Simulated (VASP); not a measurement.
Runs of VASP 6.6.1 on Mg. The structure is that of space group I4/mmm (No. 139), or close to it. The cells are those of the table. 

| cell | gap on the mesh (eV) | pressure (GPa) |
| --- | --- | --- |
| a = 3.149 Å, angles 107.5, 107.5, 113.4°, 1 atom | none | -3.5 |
| a = 3.125 Å, angles 106.9, 106.9, 114.8°, 1 atom | none | (a) |
| a = 3.023 Å, angles 112.3, 112.3, 104.0°, 1 atom | none | 0.6 |
| a = 3.072 Å, angles 107.5, 107.5, 113.5°, 1 atom | none | -1.4 |
| a = 3.072 Å, angles 111.5, 111.5, 105.4°, 1 atom | none | -1.4 |

Alike in all rows: task single point; level LDA; potentials or basis VASP PAW LDA potentials, release 64 (Mg); no spin polarisation; k mesh 18 × 18 × 18; cutoff (eV) 520; smearing gaussian 0.15 eV.

Task: Fill in the values left out.

Result: (a) -2.8.

Caveats: the cell stands under tension (at least some runs).

A gap of «none» marks levels without a gap at the run's occupations.

Timing: 5 timed runs behind this (LDA single point) took 12 to 28 s of wall time each (median 27 s), on one MPI rank of Intel Xeon 8481C. Launch command: `mpirun -np 1 vasp_std > vasp.out`. The hosts were shared, so the times are rough.
